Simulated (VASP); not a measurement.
Bi, 1 atom in the cell. Symmetry: I4/mmm, No. 139, tetragonal system. The conventional cell has a = 8.805 Å, b = 8.805 Å, c = 2.873 Å, α = 90.00°, β = 90.00°, γ = 90.00°. Within 3.8 Å of Bi (site symmetry 4/mmm) lie 2 Bi at 2.87 Å.  This cell differs from its parent crystal: strained.

- Program: VASP 6.6.1
- Task: single point
- Functional: PBEsol
- Potentials or basis: VASP PAW PBE potentials, release 64 (Bi_d)
- Cutoff: 520 eV
- k mesh: 14 × 14 × 14
- Occupations: gaussian, width 0.1 eV
- Spin: no spin polarisation
- Dipole correction: no
- Further INCAR settings: ALGO = Fast; EDIFF = 1e-06; NBANDS = 14

Potentials or basis: VASP PAW PBE potentials, release 64 (Bi_d).

Launch:

```bash
$ cat potpaw_PBE.64/Bi_d/POTCAR > POTCAR
$ mpirun -np 1 vasp_std > vasp.out
```

Hardware: 1 thread of Intel(R) Xeon(R) Platinum 8259CL CPU @ 2.50GHz (Skylake/Cascade Lake), with other jobs on the host.

Problem. Estimate the wall time of this run.

Solution. It took 7.5 min on 1 thread of Intel(R) Xeon(R) Platinum 8259CL CPU @ 2.50GHz (Skylake/Cascade Lake), on a shared host, peak memory 0.56 GiB. Counts: scf iterations 13, k points 244.
